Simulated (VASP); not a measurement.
# GaP (Imm2) in VASP: a series of runs

The runs below take GaP through single point, with LDA.

Program: VASP 6.6.1. These are calculated values, not measurements. Logs are shortened: lines on timing, memory, paths and dates and some standing lists are left out, and cuts for length are marked.

**1. The cell of the first run**

Symmetry: Imm2, No. 44, orthorhombic system. The conventional cell has a = 3.854 Å, b = 3.854 Å, c = 5.450 Å, α = 90.00°, β = 90.00°, γ = 90.00°. Within 3.1 Å of Ga (site symmetry mm2) lie 4 P at 2.35 to 2.37 Å. P (site symmetry mm2) has 4 Ga at 2.35 to 2.37 Å within 3.1 Å.

**2. Single point, LDA**

INCAR reads:

```
ALGO = Normal
EDIFF = 1E-6
ENCUT = 520
ISIF = 2
ISMEAR = 0
LASPH = True
LCHARG = True
LELF = True
LREAL = False
LVHAR = True
LWAVE = False
NBANDS = 16
NELM = 60
PREC = Accurate
SIGMA = 0.01
```

KPOINTS reads:

```
k-points
0
Gamma
  6 6 6
```

POSCAR reads:

```
GaP
1.0
    0.0000000000      2.7252500000      2.7252500000
    2.7252500000      0.0000000000      2.7252500000
    2.7252500000      2.7252500000      0.0000000000
Ga P
1 1
Direct
    0.0000000000      0.0000000000      0.0000000000
    0.2518346941      0.2481653059      0.2481653059
```

Potentials or basis: VASP PAW LDA potentials, release 64 (Ga_d, P).

Run with:

```console
$ cat potpaw_LDA.64/Ga_d/POTCAR potpaw_LDA.64/P/POTCAR > POTCAR
$ mpirun -np 1 vasp_std > vasp.out
```

OUTCAR:

```text
EDIFF = 1E-6
   ENCUT = 520
   ISIF = 2
   ISMEAR = 0
   LASPH = True
   LREAL = False
   NELM = 60
   PREC = Accurate

 ion  position               nearest neighbor table
   1  0.000  0.000  0.000-   2 2.35   2 2.35   2 2.37   2 2.37
   2  0.252  0.248  0.248-   1 2.35   1 2.35   1 2.37   1 2.37

  LATTYP: Found a face centered cubic cell.
 ALAT       =     5.4505000000

  Lattice vectors:

 A1 = (   0.0000000000,   2.7252500000,   2.7252500000)
 A2 = (   2.7252500000,   0.0000000000,   2.7252500000)
 A3 = (   2.7252500000,   2.7252500000,   0.0000000000)

Analysis of symmetry for initial positions (statically):
=====================================================================
 Subroutine PRICEL returns:
 Original cell was already a primitive cell.

 Routine SETGRP: Setting up the symmetry group for a
 face centered cubic supercell.

 Subroutine GETGRP returns: Found  4 space group operations
 (whereof  4 operations were pure point group operations)
 out of a pool of 48 trial point group operations.

The static configuration has the point symmetry C_2v.

Analysis of symmetry for dynamics (positions and initial velocities):
=====================================================================
 Subroutine PRICEL returns:
 Original cell was already a primitive cell.

 Routine SETGRP: Setting up the symmetry group for a
 face centered cubic supercell.

 Subroutine GETGRP returns: Found  4 space group operations
 (whereof  4 operations were pure point group operations)
 out of a pool of 48 trial point group operations.

The dynamic configuration has the point symmetry C_2v.

 Subroutine INISYM returns: Found  4 space group operations
 (whereof  4 operations are pure point group operations),
 and found     1 'primitive' translations

----------------------------------------------------------------------------------------

                                     Primitive cell

  volume of cell :      40.4808

  direct lattice vectors                    reciprocal lattice vectors
     0.000000000  2.725250000  2.725250000    -0.183469406  0.183469406  0.183469406
     2.725250000  0.000000000  2.725250000     0.183469406 -0.183469406  0.183469406
     2.725250000  2.725250000  0.000000000     0.183469406  0.183469406 -0.183469406

  length of vectors
     3.854085511  3.854085511  3.854085511     0.317778334  0.317778334  0.317778334

  position of ions in fractional coordinates (direct lattice)
     0.000000000  0.000000000  0.000000000
     0.251834694  0.248165306  0.248165306

  ion indices of the primitive-cell ions
   primitive index   ion index
                 1           1
                 2           2

----------------------------------------------------------------------------------------

 KPOINTS: k-points

Automatic generation of k-mesh.
 Grid dimensions read from file:
 generate k-points for:    6    6    6

 Generating k-lattice:

  Cartesian coordinates                     Fractional coordinates (reciprocal lattice)
    -0.030578234  0.030578234  0.030578234     0.166666667  0.000000000  0.000000000
     0.030578234 -0.030578234  0.030578234     0.000000000  0.166666667  0.000000000
     0.030578234  0.030578234 -0.030578234     0.000000000  0.000000000  0.166666667

  Length of vectors
     0.052963056  0.052963056  0.052963056

  Shift w.r.t. Gamma in fractional coordinates (k-lattice)
     0.000000000  0.000000000  0.000000000

 Subroutine IBZKPT returns following result:
 ===========================================

 Found     46 irreducible k-points:

 Following reciprocal coordinates:
            Coordinates               Weight
  0.000000  0.000000  0.000000      1.000000
  0.166667  0.000000  0.000000      4.000000
  0.000000  0.166667  0.000000      4.000000
  0.333333  0.000000  0.000000      4.000000
  0.000000  0.333333  0.000000      4.000000
  0.500000  0.000000  0.000000      2.000000
[... 16 lines left out ...]
  0.000000 -0.166667  0.166667      2.000000
 -0.333333 -0.166667 -0.166667      2.000000
 [... further k-points ...]
   k-points           NKPTS =     46   k-points in BZ     NKDIM =     46   number of bands    NBANDS=     16
   number of dos      NEDOS =    301   number of ions     NIONS =      2
   total plane-waves  NPLWV =  27000
   dimension x,y,z NGX =    30 NGY =   30 NGZ =   30
   dimension x,y,z NGXF=    60 NGYF=   60 NGZF=   60
   ions per type =               1   1
   NGX,Y,Z   is equivalent  to a cutoff of  12.94, 12.94, 12.94 a.u.
   NGXF,Y,Z  is equivalent  to a cutoff of  25.88, 25.88, 25.88 a.u.
 SYSTEM =  unknown system
   PREC   = accura    normal or accurate (medium, high low for compatibility)
   ISTART =      0    job   : 0-new  1-cont  2-samecut
   ICHARG =      2    charge: 1-file 2-atom 10-const
   ISPIN  =      1    spin polarized calculation?
   LNONCOLLINEAR =      F non collinear calculations
   LSORBIT =      F    spin-orbit coupling
   LASPH  =      T    aspherical Exc in radial PAW
   ENCUT  =  520.0 eV  38.22 Ry    6.18 a.u.   7.17  7.17  7.17*2*pi/ulx,y,z
   NELM   =     60;   NELMIN=  2; NELMDL= -5     # of ELM steps
   EDIFF  = 0.1E-05   stopping-criterion for ELM
   LREAL  =      F    real-space projection
   EDIFFG = 0.1E-04   stopping-criterion for IOM
   NSW    =      0    number of steps for IOM
   IBRION =     -1    ionic relax: 0-MD 1-quasi-New 2-CG
   NFREE  =      0    steps in history (QN), initial steepest desc. (CG)
   ISIF   =      2    stress and relaxation
   ISYM   =      2    0-nonsym 1-usesym 2-fastsym
   POTIM  = 0.5000    time-step for ionic-motion
   TEBEG  =    0.0;   TEEND  =   0.0 temperature during run
   PSTRESS=    0.0 pullay stress
   NELECT =      18.0000    total number of electrons
   NUPDOWN=      -1.0000    fix difference up-down
   EMIN   =  10.00;   EMAX   =-10.00  energy-range for DOS
   EFERMI =   0.00;   METHOD = LEGACY
   ISMEAR =     0;   SIGMA  =   0.01  broadening in eV -4-tet -1-fermi 0-gaus
   EFERMI_NEDOS =   21; number of points for ismear=-14 and -15
   IALGO  =     38    algorithm
   IMIX   =      4    mixing-type and parameters
     AMIX     =   0.40;   BMIX     =  1.00
     AMIX_MAG =   1.60;   BMIX_MAG =  1.00
  volume/ion in A,a.u.               =      20.24       136.59
  Fermi-wavevector in a.u.,A,eV,Ry     =   1.249538  2.361284 21.243377  1.561344
  Thomas-Fermi vector in A             =   2.383574
   LORBIT       =      0    0 simple, 1 ext, 2 COOP (PROOUT), +10 PAW based schemes
   GGA     = CA    functional components
   LHFCALC =     F    Hartree Fock is set to
   AEXX    =    0.0000 exact exchange contribution
   IVDW    =     0    specifies the selected vdW correction
   LEPSILON=     F    determine dielectric tensor
   LRPA    =     F    only Hartree local field effects (RPA)
 non-spin polarized calculation
 Gauss-broadening in eV      SIGMA  =   0.01
  energy-cutoff  :      520.00
  volume of cell :       40.48
 maximum number of plane-waves:      1113
 NGX is ok and might be reduce to    30
   NGX = 15   NGY = 15   NGZ = 15

 number of electron      17.9999989 magnetization

 Free energy of the ion-electron system (eV)
  ---------------------------------------------------
  ext. energy  EPLUGINS =         0.00000000
  ---------------------------------------------------
  free energy    TOTEN  =       -10.42437791 eV

  energy without entropy =      -10.42437791  energy(sigma->0) =      -10.42437791

 E-fermi :   4.6487     XC(G=0): -10.1624

 val. band max:        4.5425221786   @ k =   0.0000   0.0000   0.0000
 cond. band min:       5.9989459614   @ k =   0.0000   0.5000   0.5000
 fundamental gap:      1.4564237827
 Fermi energy:         4.6487417050

 k-point     1 :       0.0000    0.0000    0.0000
  band No.  band energies     occupation
      1     -10.2025      2.00000
      2     -10.2012      2.00000
      3     -10.1996      2.00000
      4     -10.1032      2.00000
      5     -10.1032      2.00000
      6      -7.9992      2.00000
[... 8 lines left out ...]
     15      14.3057      0.00000
     16      14.3059      0.00000

 k-point     2 :       0.1667    0.0000    0.0000
  band No.  band energies     occupation
      1     -10.2226      2.00000
      2     -10.1937      2.00000
      3     -10.1919      2.00000
      4     -10.1032      2.00000
      5     -10.1031      2.00000
      6      -7.6427      2.00000
[... 8 lines left out ...]
     15      13.4314      0.00000
     16      14.2873      0.00000

 k-point     3 :       0.0000    0.1667    0.0000
  band No.  band energies     occupation
      1     -10.2211      2.00000
      2     -10.1948      2.00000
      3     -10.1930      2.00000
      4     -10.1031      2.00000
      5     -10.1031      2.00000
      6      -7.6435      2.00000
[... 8 lines left out ...]
     15      13.4441      0.00000
     16      14.2891      0.00000

 k-point     4 :       0.3333    0.0000    0.0000
  band No.  band energies     occupation
      1     -10.2596      2.00000
      2     -10.1810      2.00000
      3     -10.1797      2.00000
      4     -10.0998      2.00000
      5     -10.0997      2.00000
      6      -6.6874      2.00000
[... 8 lines left out ...]
     15      14.0809      0.00000
     16      14.1039      0.00000
[... 324 lines left out ...]
 k-point    22 :      -0.1667    0.1667    0.0000
  band No.  band energies     occupation
      1     -10.2466      2.00000
      2     -10.1845      2.00000
      3     -10.1808      2.00000
      4     -10.1069      2.00000
      5     -10.0992      2.00000
      6      -7.0808      2.00000
[... 8 lines left out ...]
     15      14.6606      0.00000
     16      15.9173      0.00000

 k-point    23 :       0.0000   -0.1667    0.1667
  band No.  band energies     occupation
      1     -10.2456      2.00000
      2     -10.1856      2.00000
      3     -10.1815      2.00000
      4     -10.1068      2.00000
      5     -10.0992      2.00000
      6      -7.0830      2.00000
[... 8 lines left out ...]
     15      14.6839      0.00000
     16      15.9262      0.00000

 k-point    24 :      -0.3333   -0.1667   -0.1667
  band No.  band energies     occupation
      1     -10.2476      2.00000
      2     -10.1828      2.00000
      3     -10.1806      2.00000
      4     -10.1070      2.00000
      5     -10.0993      2.00000
      6      -7.0787      2.00000
[... 8 lines left out ...]
     15      14.6370      0.00000
     16      15.9083      0.00000

 [... further k-points ...]
[... 5 lines left out ...]
  --------------------------------------------------------------------------------------
  -------------------------------------------------------------------------------------
  Total       -0.6709228     -0.6698960     -0.6698960      0.0000000      0.0671964      0.0000000
  in kB      -26.5542532    -26.5136122    -26.5136122      0.0000000      2.6595450      0.0000000
  external PRESSURE =     -26.5271592 kB  Pullay stress =       0.0000000 kB

 VOLUME and BASIS-vectors are now :
 -----------------------------------------------------------------------------
  energy-cutoff  :      520.00
  volume of cell :       40.48
      direct lattice vectors                 reciprocal lattice vectors
     0.000000000  2.725250000  2.725250000    -0.183469406  0.183469406  0.183469406
     2.725250000  0.000000000  2.725250000     0.183469406 -0.183469406  0.183469406
     2.725250000  2.725250000  0.000000000     0.183469406  0.183469406 -0.183469406

 POSITION                                       TOTAL-FORCE (eV/Angst)
 -----------------------------------------------------------------------------------
      0.00000      0.00000      0.00000        -0.097109      0.000000      0.000000
      1.35262      1.36262      1.36262         0.097109     -0.000000     -0.000000
 -----------------------------------------------------------------------------------
    total drift:                               -0.000034      0.000000      0.000000

  FREE ENERGIE OF THE ION-ELECTRON SYSTEM (eV)
  ---------------------------------------------------
  free  energy   TOTEN  =       -10.4243779071 eV

  energy  without entropy=      -10.4243779071  energy(sigma->0) =      -10.42437791
```

Run time: 46 s. Hardware: 1 thread of Intel Xeon 8259CL, shared host; peak memory 0.16 GiB.

What came out:

```yaml
Free_energy: -10.4244 eV
Pressure: -2.7 GPa
Largest_force: 0.097 eV/Å
Band_gap_on_the_k_mesh: 1.46 eV, indirect (least direct gap 1.60 eV)
```

Forces on the atoms (eV/Å):
```
Ga  -0.097  0.000  0.000
P    0.097  0.000  0.000
```

Levels at points of the mesh, in eV from the valence-band top:
```csv
k point,band 5,band 6,band 7,band 8,band 9,band 10,band 11,band 12,band 13,band 14
"(0.00, 0.00, 0.00)",-14.65,-12.54,-0.06,-0.03,0.00,1.60,3.74,3.76,3.78,8.46
"(0.50, 0.00, 0.00)",-14.64,-10.45,-6.77,-1.18,-1.14,1.49,4.57,4.64,8.02,10.60
"(0.00, 0.50, 0.00)",-14.64,-10.46,-6.72,-1.19,-1.14,1.47,4.56,4.62,8.00,10.62
"(0.50, 0.50, 0.00)",-14.62,-9.54,-6.87,-2.74,-2.74,1.46,1.65,10.42,10.42,10.93
"(0.00, 0.50, 0.50)",-14.62,-9.54,-6.87,-2.75,-2.73,1.46,1.65,10.41,10.44,10.93
```

A k mesh can miss the band edges.

**3. Single point, LDA**

INCAR reads:

```
PREC = Accurate ; ENCUT = 520
EDIFF = 1E-6 ; ISMEAR = 0
SIGMA = 0.01 ; LREAL = F
LASPH = T ; NELM = 60
ALGO = Normal ; ISIF = 2
LWAVE = F ; LCHARG = T
GGA = CA ; LELF = T
LVHAR = T ; NBANDS = 16
```

KPOINTS reads:

```
regular mesh
0
Gamma
  6 6 6
```

POSCAR: that of step 2 with these lines changed.

```diff
@@ -9,2 +9,2 @@
     0.0000000000      0.0000000000      0.0000000000
-    0.2518346941      0.2481653059      0.2481653059
+    0.2481653059      0.2518346941      0.2518346941
```

Potentials or basis: VASP PAW LDA potentials, release 64 (Ga_d, P).

Run with:

```console
$ cat potpaw_LDA.64/Ga_d/POTCAR potpaw_LDA.64/P/POTCAR > POTCAR
$ mpirun -np 1 vasp_std > vasp.out
```

It took 45 s on 1 thread of Intel Xeon 8259CL, shared host; peak memory 0.16 GiB.

Results (log left out):

| Property | Result |
| --- | --- |
| Free energy | -10.4244 eV |
| Pressure | -2.7 GPa |
| Largest force | 0.097 eV/Å |
| Band gap on the k mesh | 1.46 eV, indirect (least direct gap 1.60 eV) |

Forces on the atoms (eV/Å):
```
Ga   0.097  0.000  0.000
P   -0.097  0.000  0.000
```

Stress tensor (GPa, compression positive):
```
-2.66  0.00  0.00
 0.00 -2.65 -0.27
 0.00 -0.27 -2.65
```

Levels at points of the mesh, in eV from the valence-band top:
```tsv
k point	band 6	band 7	band 8	band 9	band 10	band 11	band 12	band 13
(0.00, 0.00, 0.00)	-12.54	-0.06	-0.03	0.00	1.60	3.74	3.76	3.78
(0.50, 0.00, 0.00)	-10.46	-6.72	-1.19	-1.14	1.47	4.56	4.62	8.00
(0.00, 0.50, 0.00)	-10.45	-6.77	-1.18	-1.14	1.49	4.57	4.64	8.02
(0.50, 0.50, 0.00)	-9.54	-6.87	-2.74	-2.74	1.46	1.65	10.42	10.42
(0.00, 0.50, 0.50)	-9.54	-6.87	-2.75	-2.73	1.46	1.65	10.41	10.44
```

**4. Single point, LDA**

INCAR reads:

```
PREC = Accurate
ENCUT = 520
EDIFF = 1E-6
ISMEAR = 0
SIGMA = 0.01
LREAL = F
LASPH = T
NELM = 100
ALGO = Normal
ISIF = 2
LWAVE = F
LCHARG = F
NBANDS = 16
```

KPOINTS is that of step 3.

POSCAR: that of step 3 with these lines changed.

```diff
@@ -9,2 +9,2 @@
     0.0000000000      0.0000000000      0.0000000000
-    0.2481653059      0.2518346941      0.2518346941
+    0.2463306119      0.2536693881      0.2536693881
```

Run with:

```console
$ cat potpaw_LDA.64/Ga_d/POTCAR potpaw_LDA.64/P/POTCAR > POTCAR
$ mpirun -np 1 vasp_std > vasp.out
```

Wall time 50 s (1 thread of Intel Xeon 8259CL, shared host); peak memory 0.16 GiB.

It converged, with:

| Item | Value |
| --- | --- |
| Free energy | -10.4229 eV |
| Pressure | -2.6 GPa |
| Largest force | 0.194 eV/Å |
| Band gap on the k mesh | 1.42 eV, indirect (least direct gap 1.57 eV) |

Forces on the atoms (eV/Å):
```
Ga   0.194  0.000  0.000
P   -0.194  0.000  0.000
```

Stress tensor (GPa, compression positive):
```
-2.65  0.00  0.00
 0.00 -2.64 -0.53
 0.00 -0.53 -2.64
```

Levels at points of the mesh, in eV from the valence-band top:
| k point | band 7 | band 8 | band 9 | band 10 | band 11 | band 12 |
| --- | --- | --- | --- | --- | --- | --- |
| (0.00, 0.00, 0.00) | -0.12 | -0.06 | 0.00 | 1.57 | 3.69 | 3.73 |
| (0.50, 0.00, 0.00) | -6.73 | -1.24 | -1.15 | 1.43 | 4.49 | 4.61 |
| (0.00, 0.50, 0.00) | -6.82 | -1.23 | -1.14 | 1.47 | 4.52 | 4.65 |
| (0.50, 0.50, 0.00) | -6.91 | -2.77 | -2.77 | 1.43 | 1.62 | 10.39 |
| (0.00, 0.50, 0.50) | -6.90 | -2.80 | -2.74 | 1.42 | 1.63 | 10.36 |

A k mesh can miss the band edges. LDA gaps usually lie below the measured ones, often by a third to a half.
